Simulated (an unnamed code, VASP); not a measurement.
**Two plane-wave programs on Cs3N**

```xyz
4
Lattice="5.2289 0.0000 0.0000 0.0000 5.2289 0.0000 0.0000 0.0000 5.2289" Properties=species:S:1:pos:R:3 pbc="T T T"
Cs    2.6145    0.0000    0.0000
Cs    0.0000    2.6145    0.0000
Cs    0.0000    0.0000    2.6145
N     2.6145    2.6145    2.6145
```

Alike in both runs: functional PBE; k mesh 3 × 3 × 3; occupations gaussian, width 0.15 eV; no spin polarisation.

The unnamed code relaxed the structure, and its values are those at the end. VASP's run is a single point on that final structure, the one shown.

```csv
,VASP,unnamed code
version,VASP 6.6.1,unnamed code
potentials or method,"VASP PAW PBE potentials, release 64 (Cs_sv, N)","scalar-relativistic, plane waves, PAW"
plane-wave cutoff (eV),600,420
valence electrons in the cell,32,32
```

```csv
,VASP,unnamed code,unnamed code less VASP
gap on the k mesh at the Fermi level (eV),none,none,-
pressure (GPa),0.8,0.6,-0.12
```

A gap of «none» marks a metal or a gap that the smearing closes.

The k mesh is coarse, so the values compare programs but aren't converged. Spin-orbit coupling is off throughout.

Cost of the runs:

- unnamed code: 2.3 s of wall time on 1 thread of an AMD EPYC 9R45 (Zen 5), started by `dft run input.yaml --threads 1 --pin off --max-ram 2560MiB --backend cpu --events-out ev --progress --plain --runs-dir out`.

Each time is that of a single run on a shared host, so it is rough. The unnamed code's time covers its whole relaxation, of 5 steps. The unnamed code was a development build. These times show the scale of the cost.
